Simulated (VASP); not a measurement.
# CeF2 (P-3m1) in VASP: relaxation of cell and atoms with PBEsol

Aim: the relaxation of cell and atoms of CeF2 with PBEsol.

Everything below comes from runs of VASP 6.6.1. Logs are shortened: lines on timing, memory, paths and dates and some standing lists are left out, and cuts for length are marked.

## 1. The cell of the first run

The structure is trigonal, space group P-3m1 (No. 164). The conventional cell has a = 3.314 Å, b = 3.314 Å, c = 5.346 Å, α = 90.00°, β = 90.00°, γ = 120.00°. Within 3.1 Å of Ce (site symmetry -3m) lie 6 F at 2.34 Å. F (site symmetry 3m) has 3 Ce at 2.34 Å within 3.1 Å.

## 2. Relaxation of cell and atoms, PBEsol, collinear spin, ferromagnetic start

File INCAR:

```
SYSTEM = CeF2
PREC = Accurate ; ENCUT = 600
EDIFF = 1E-6 ; ISMEAR = 0
SIGMA = 0.05 ; LREAL = .FALSE.
LASPH = .TRUE. ; NELM = 150
ALGO = Normal ; ISIF = 3
LWAVE = .FALSE. ; LCHARG = .FALSE.
ISPIN = 2 ; MAGMOM = 1 0 0
LORBIT = 11 ; LMAXMIX = 6
GGA = PS ; IBRION = 2
NSW = 80 ; EDIFFG = -0.01
```

File KPOINTS:

```
regular mesh
0
G
  10 10 6
  0 0 0
```

File POSCAR:

```
CeF2
1.0
    3.3139071254      0.0000000000      0.0000000000
   -1.6569535627      2.8699277564      0.0000000000
    0.0000000000      0.0000000000      5.3460199854
Ce F
1 2
Direct
    0.0000000000      0.0000000000      0.0000000000
    0.3333333333      0.6666666667      0.2520000000
    0.6666666667      0.3333333333      0.7480000000
```

Potentials or basis: VASP PAW PBE potentials, release 64 (Ce, F).

Run with:

```
$ cat potpaw_PBE.64/Ce/POTCAR potpaw_PBE.64/F/POTCAR > POTCAR
$ mpirun -np 1 vasp_std > vasp.out
```

OUTCAR:

```text
SYSTEM = CeF2
   PREC = Accurate
   ENCUT = 600
   EDIFF = 1E-6
   ISMEAR = 0
   LREAL = .FALSE.
   LASPH = .TRUE.
   NELM = 150
   ISIF = 3
   ISPIN = 2
   LORBIT = 11
   GGA = PS
   IBRION = 2
   NSW = 80
   EDIFFG = -0.01

 ion  position               nearest neighbor table
   1  0.000  0.000  0.000-   2 2.34   3 2.34   3 2.34   2 2.34   3 2.34   2 2.34
   2  0.333  0.667  0.252-   1 2.34   1 2.34   1 2.34
   3  0.667  0.333  0.748-   1 2.34   1 2.34   1 2.34

  LATTYP: Found a hexagonal cell.
 ALAT       =     3.3139071254
 C/A-ratio  =     1.6132075472

  Lattice vectors:

 A1 = (   3.3139071254,   0.0000000000,   0.0000000000)
 A2 = (  -1.6569535627,   2.8699277564,   0.0000000000)
 A3 = (   0.0000000000,   0.0000000000,   5.3460199854)

Analysis of symmetry for initial positions (statically):
=====================================================================
 Subroutine PRICEL returns:
 Original cell was already a primitive cell.

 Routine SETGRP: Setting up the symmetry group for a
 hexagonal supercell.

 Subroutine GETGRP returns: Found 12 space group operations
 (whereof 12 operations were pure point group operations)
 out of a pool of 24 trial point group operations.

The static configuration has the point symmetry D_3d.

Analysis of symmetry for dynamics (positions and initial velocities):
=====================================================================
 Subroutine PRICEL returns:
 Original cell was already a primitive cell.

 Routine SETGRP: Setting up the symmetry group for a
 hexagonal supercell.

 Subroutine GETGRP returns: Found 12 space group operations
 (whereof 12 operations were pure point group operations)
 out of a pool of 24 trial point group operations.

The dynamic configuration has the point symmetry D_3d.

Analysis of structural, dynamic, and magnetic symmetry:
=====================================================================
 Subroutine PRICEL returns:
 Original cell was already a primitive cell.

 Routine SETGRP: Setting up the symmetry group for a
 hexagonal supercell.

 Subroutine GETGRP returns: Found 12 space group operations
 (whereof 12 operations were pure point group operations)
 out of a pool of 24 trial point group operations.

The overall configuration has the point symmetry D_3d.

 Subroutine INISYM returns: Found 12 space group operations
 (whereof 12 operations are pure point group operations),
 and found     1 'primitive' translations

----------------------------------------------------------------------------------------

                                     Primitive cell

  volume of cell :      50.8443

  direct lattice vectors                    reciprocal lattice vectors
     3.313907125  0.000000000  0.000000000     0.301758608  0.174220413  0.000000000
    -1.656953563  2.869927756  0.000000000     0.000000000  0.348440827  0.000000000
     0.000000000  0.000000000  5.346019985     0.000000000  0.000000000  0.187055043

  length of vectors
     3.313907125  3.313907125  5.346019985     0.348440827  0.348440827  0.187055043

  position of ions in fractional coordinates (direct lattice)
     0.000000000  0.000000000  0.000000000
     0.333333333  0.666666667  0.252000000
     0.666666667  0.333333333  0.748000000

  ion indices of the primitive-cell ions
   primitive index   ion index
                 1           1
                 2           2
                 3           3

----------------------------------------------------------------------------------------

 KPOINTS: regular mesh

Automatic generation of k-mesh.
 Grid dimensions read from file:
 generate k-points for:   10   10    6

 Generating k-lattice:

  Cartesian coordinates                     Fractional coordinates (reciprocal lattice)
     0.030175861  0.017422041  0.000000000     0.100000000  0.000000000  0.000000000
     0.000000000  0.034844083  0.000000000     0.000000000  0.100000000  0.000000000
     0.000000000  0.000000000  0.031175841     0.000000000  0.000000000  0.166666667

  Length of vectors
     0.034844083  0.034844083  0.031175841

  Shift w.r.t. Gamma in fractional coordinates (k-lattice)
     0.000000000  0.000000000  0.000000000

 Subroutine IBZKPT returns following result:
 ===========================================

 Found     72 irreducible k-points:

 Following reciprocal coordinates:
            Coordinates               Weight
  0.000000  0.000000  0.000000      1.000000
  0.100000 -0.000000  0.000000      6.000000
  0.200000 -0.000000  0.000000      6.000000
  0.300000  0.000000  0.000000      6.000000
  0.400000  0.000000  0.000000      6.000000
  0.500000  0.000000  0.000000      3.000000
[... 16 lines left out ...]
  0.000000  0.400000  0.166667      6.000000
  0.500000  0.000000  0.166667      6.000000
 [... further k-points ...]
   k-points           NKPTS =     72   k-points in BZ     NKDIM =     72   number of bands    NBANDS=     18
   number of dos      NEDOS =    301   number of ions     NIONS =      3
   total plane-waves  NPLWV =  37632
   dimension x,y,z NGX =    28 NGY =   28 NGZ =   48
   dimension x,y,z NGXF=    56 NGYF=   56 NGZF=   96
   ions per type =               1   2
   NGX,Y,Z   is equivalent  to a cutoff of  14.05, 14.05, 14.93 a.u.
   NGXF,Y,Z  is equivalent  to a cutoff of  28.09, 28.09, 29.85 a.u.
 SYSTEM =  CeF2
   PREC   = accura    normal or accurate (medium, high low for compatibility)
   ISTART =      0    job   : 0-new  1-cont  2-samecut
   ICHARG =      2    charge: 1-file 2-atom 10-const
   ISPIN  =      2    spin polarized calculation?
   LNONCOLLINEAR =      F non collinear calculations
   LSORBIT =      F    spin-orbit coupling
   LASPH  =      T    aspherical Exc in radial PAW
   ENCUT  =  600.0 eV  44.10 Ry    6.64 a.u.   6.62  6.62 10.68*2*pi/ulx,y,z
   NELM   =    150;   NELMIN=  2; NELMDL= -5     # of ELM steps
   EDIFF  = 0.1E-05   stopping-criterion for ELM
   LREAL  =      F    real-space projection
   EDIFFG = -.1E-01   stopping-criterion for IOM
   NSW    =     80    number of steps for IOM
   IBRION =      2    ionic relax: 0-MD 1-quasi-New 2-CG
   NFREE  =      1    steps in history (QN), initial steepest desc. (CG)
   ISIF   =      3    stress and relaxation
   ISYM   =      2    0-nonsym 1-usesym 2-fastsym
   POTIM  = 0.5000    time-step for ionic-motion
   TEBEG  =    0.0;   TEEND  =   0.0 temperature during run
   PSTRESS=    0.0 pullay stress
   NELECT =      26.0000    total number of electrons
   NUPDOWN=      -1.0000    fix difference up-down
   EMIN   =  10.00;   EMAX   =-10.00  energy-range for DOS
   EFERMI =   0.00;   METHOD = LEGACY
   ISMEAR =     0;   SIGMA  =   0.05  broadening in eV -4-tet -1-fermi 0-gaus
   EFERMI_NEDOS =   21; number of points for ismear=-14 and -15
   IALGO  =     38    algorithm
   IMIX   =      4    mixing-type and parameters
     AMIX     =   0.40;   BMIX     =  1.00
     AMIX_MAG =   1.60;   BMIX_MAG =  1.00
  volume/ion in A,a.u.               =      16.95       114.37
  Fermi-wavevector in a.u.,A,eV,Ry     =   1.309138  2.473911 23.318229  1.713841
  Thomas-Fermi vector in A             =   2.439757
   LORBIT       =     11    0 simple, 1 ext, 2 COOP (PROOUT), +10 PAW based schemes
   GGA     = PS    functional components
   LHFCALC =     F    Hartree Fock is set to
   AEXX    =    0.0000 exact exchange contribution
   IVDW    =     0    specifies the selected vdW correction
   LEPSILON=     F    determine dielectric tensor
   LRPA    =     F    only Hartree local field effects (RPA)
 conjugate gradient relaxation of ions
 spin polarized calculation
 Gauss-broadening in eV      SIGMA  =   0.05
  energy-cutoff  :      600.00
  volume of cell :       50.84
 maximum number of plane-waves:      1737
 NGX is ok and might be reduce to    28

--------------------------------------- Ionic step        1  -------------------------------------------

 number of electron      26.0000000 magnetization      -0.0018997

 number of electron      26.0000000 magnetization       0.0000507

 Free energy of the ion-electron system (eV)
  ---------------------------------------------------
  ext. energy  EPLUGINS =         0.00000000
  ---------------------------------------------------
  free energy    TOTEN  =       -19.66750564 eV

  energy without entropy =      -19.66693973  energy(sigma->0) =      -19.66722268

------------------------ aborting loop because EDIFF is reached ----------------------------------------

  FORCE on cell =-STRESS in cart. coord.  units (eV):
  Direction    XX          YY          ZZ          XY          YZ          ZX
  --------------------------------------------------------------------------------------
  -------------------------------------------------------------------------------------
  Total        2.2794770      2.2794770      2.4959771     -0.0000000     -0.0000000      0.0000000
  in kB       71.8296785     71.8296785     78.6519148     -0.0000000     -0.0000000      0.0000000
  external PRESSURE =      74.1037573 kB  Pullay stress =       0.0000000 kB
[... 96 lines left out ...]
  FREE ENERGIE OF THE ION-ELECTRON SYSTEM (eV)
  ---------------------------------------------------
  free  energy   TOTEN  =       -19.7561806380 eV

  energy  without entropy=      -19.7552705414  energy(sigma->0) =      -19.75572559

[... ionic steps 4 to 7 ...]

--------------------------------------- Ionic step        8  -------------------------------------------

 number of electron      26.0000006 magnetization      -0.0000001

 number of electron      26.0000006 magnetization       0.0000003
[... 75 lines left out ...]
 number of electron      26.0000006 magnetization       0.0000000

 number of electron      26.0000006 magnetization      -0.0000000

 Free energy of the ion-electron system (eV)
  ---------------------------------------------------
  ext. energy  EPLUGINS =         0.00000000
  ---------------------------------------------------
  free energy    TOTEN  =       -19.75636213 eV

  energy without entropy =      -19.75546127  energy(sigma->0) =      -19.75591170

 E-fermi :   5.3034     XC(G=0):  -9.5499

 val. band max:        5.2508252968   @ k =   0.3000   0.3000   0.5000
 cond. band min:       5.3568899395   @ k =   0.3000   0.3000   0.0000
 fundamental gap:      0.1060646428
 Fermi energy:         5.3033809128

 spin component 1

 k-point     1 :       0.0000    0.0000    0.0000
  band No.  band energies     occupation
      1     -30.0225      1.00000
      2     -20.2460      1.00000
      3     -19.6555      1.00000
      4     -11.8829      1.00000
      5     -11.6746      1.00000
      6     -11.6746      1.00000
[... 493 lines left out ...]
     17       5.7304      0.00000
     18       5.8454      0.00000

 [... further k-points ...]

 spin component 2

 k-point     1 :       0.0000    0.0000    0.0000
  band No.  band energies     occupation
      1     -30.0225      1.00000
      2     -20.2460      1.00000
      3     -19.6555      1.00000
      4     -11.8829      1.00000
      5     -11.6746      1.00000
      6     -11.6746      1.00000
[... 525 lines left out ...]
  FREE ENERGIE OF THE ION-ELECTRON SYSTEM (eV)
  ---------------------------------------------------
  free  energy   TOTEN  =       -19.7563621348 eV

  energy  without entropy=      -19.7554612707  energy(sigma->0) =      -19.75591170

 reached required accuracy - stopping structural energy minimisation

 total charge

# of ion       s       p       d       f       tot
--------------------------------------------------
    1        2.006   5.704   0.908   1.160   9.778
    2        1.734   4.333   0.000   0.000   6.068
    3        1.734   4.333   0.000   0.000   6.068
--------------------------------------------------
tot          5.475  14.371   0.908   1.160  21.914

 magnetization (x)

# of ion       s       p       d       f       tot
--------------------------------------------------
    1       -0.000   0.000   0.000   0.000   0.000
    2       -0.000  -0.000   0.000   0.000  -0.000
    3       -0.000  -0.000   0.000   0.000  -0.000
--------------------------------------------------
tot         -0.000  -0.000   0.000   0.000  -0.000
```

Run time: 8.8 min. Hardware: 1 thread of Intel Xeon 6975P-C (Granite Rapids), shared host; peak memory 0.35 GiB.

Results:

```
Free energy                                           : -19.7564 eV
Relaxed volume                                        : 17.88 Å³/atom
Relaxed cell                                          : a = 3.368 Å, b = 3.368 Å, c = 5.461 Å, α = 90.00°, β = 90.00°, γ = 120.00°
Space group after relaxing (to 0.1 Å)                 : P-3m1 (No. 164)
Energy gained by relaxing                             : 29.6 meV/atom
Ionic steps                                           : 10
Pressure after relaxing                               : 0.0 GPa
Largest force after relaxing                          : 0.009 eV/Å
Band gap on the k mesh                                : 0.11 eV (least direct gap 0.12 eV)
Net moment                                            : 0.00 μB per cell
Valence electrons inside the program's atomic spheres : Ce 9.78; F 6.07
```

Forces on the atoms (eV/Å):
```
Ce   0.000  0.000  0.000
F    0.000  0.000  0.009
F    0.000  0.000 -0.009
```

The path:
| step | energy change (eV) | largest force (eV/Å) | pressure (GPa) | volume (Å³) |
| --- | --- | --- | --- | --- |
| 1 | 0.0000 | 0.9455 | 7.41 | 50.84 |
| 2 | -0.0239 | 0.6597 | -5.14 | 56.83 |
| 3 | -0.0887 | 0.0102 | -0.13 | 53.92 |
| 4 | -0.0887 | 0.0264 | 0.00 | 53.86 |
| 5 | -0.0887 | 0.0235 | -0.02 | 53.82 |
| 6 | -0.0888 | 0.0144 | 0.00 | 53.71 |
| 7 | -0.0887 | 0.0044 | 0.05 | 53.49 |
| 8 | -0.0889 | 0.0107 | -0.03 | 53.66 |
| 9 | -0.0888 | 0.0061 | 0.01 | 53.61 |
| 10 | -0.0889 | 0.0086 | 0.03 | 53.64 |

Final structure:
```yaml
crystal:
  lattice:
    - [3.36768, 0.00000, 0.00000]
    - [-1.68384, 2.91649, 0.00000]
    - [0.00000, 0.00000, 5.46133]
  atoms:
    - { symbol: Ce, position: [0.00000, 0.00000, 0.00000] }
    - { symbol: F, position: [0.33333, 0.66667, 0.25746] }
    - { symbol: F, position: [0.66667, 0.33333, 0.74254] }
```

Levels at points of the mesh, in eV from the valence-band top:
Spin up:
```tsv
k point	band 11	band 12	band 13	band 14	band 15	band 16
(0.00, 0.00, 0.00)	-6.34	-6.34	-0.05	0.50	0.50	0.56
(0.50, 0.00, 0.00)	-6.18	-5.80	-0.51	0.17	0.21	0.42
(0.00, 0.00, 0.50)	-6.39	-6.39	-0.05	0.50	0.50	0.60
(0.50, 0.00, 0.50)	-6.08	-5.97	-0.44	0.17	0.21	0.40
```
Spin down:
```csv
k point,band 10,band 11,band 12,band 13,band 14,band 15,band 16,band 17
"(0.00, 0.00, 0.00)",-6.34,-6.34,-6.34,-0.05,0.50,0.50,0.56,0.62
"(0.50, 0.00, 0.00)",-6.51,-6.18,-5.80,-0.51,0.17,0.21,0.42,0.49
"(0.00, 0.00, 0.50)",-6.92,-6.39,-6.39,-0.05,0.50,0.50,0.60,0.71
"(0.50, 0.00, 0.50)",-6.27,-6.08,-5.97,-0.44,0.17,0.21,0.40,0.46
```

Caveat: the magnetic or orbital state may not be the lowest; the moments typed at the start vanished in this run; the PAW data sets were made with another functional, which shifts forces and pressure a little; spin-orbit coupling is left out, which moves the levels of the heavy elements; semilocal functionals describe open f shells poorly, which spoils levels, moments and volumes.
